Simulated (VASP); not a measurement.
Write the native input for VASP 6.6.1 that does the following.

* Task: single point
* Functional: LDA
* Potentials or basis: VASP PAW LDA potentials, release 64 (Ta_pv, O)
* Cutoff: 600 eV
* k mesh: 3 × 3 × 5
* Occupations: fermi-dirac, width 0.05 eV
* Spin: no spin polarisation
* Dipole correction: no
* Further INCAR settings: ALGO = Normal; EDIFF = 1e-06; NBANDS = 32

The structure of TaO2 lies in POSCAR:

```
TaO2
1.0
    5.0071460000      0.0000000000      0.0000000000
    0.0000000000      5.0071460000      0.0000000000
    0.0000000000      0.0000000000      2.8761010000
Ta O
2 4
Direct
    0.0000000000      0.0000000000      0.5000000000
    0.5000000000      0.5000000000      0.0000000000
    0.7147240000      0.2852760000      0.5000000000
    0.2852760000      0.7147240000      0.5000000000
    0.2147240000      0.2147240000      0.0000000000
    0.7852760000      0.7852760000      0.0000000000
```

These files were run (other wordings do the same):

INCAR

```
SYSTEM = TaO2
  ALGO = Normal
  EDIFF = 1E-6
  ENCUT = 600
  GGA_COMPAT = .FALSE.
  ISIF = 2
  ISMEAR = -1
  LASPH = .TRUE.
  LCHARG = .FALSE.
  LREAL = .FALSE.
  LWAVE = .FALSE.
  NBANDS = 32
  NELM = 120
  PREC = Accurate
  SIGMA = 0.05
```

KPOINTS

```
k-points
0
G
  3 3 5
  0 0 0
```

Potentials or basis: VASP PAW LDA potentials, release 64 (Ta_pv, O).

Launch:

```console
$ cat potpaw_LDA.64/Ta_pv/POTCAR potpaw_LDA.64/O/POTCAR > POTCAR
$ mpirun -np 1 vasp_std > vasp.out
```

It gave:

The pressure is -12.6 GPa. The largest force is 0.642 eV/Å and the band gap on the k mesh is zero (bands 23 and 24 overlap by 2.32 eV).

Caveat: the k points lie up to 0.44 Å⁻¹ apart, too coarse for converged energies and pressures of a metal; spin-orbit coupling is left out, which moves the levels of the heavy elements.

Run time: 25 s on 1 thread of Intel(R) Xeon(R) Processor (Emerald Rapids), with other jobs on the host, peak memory 0.17 GiB.
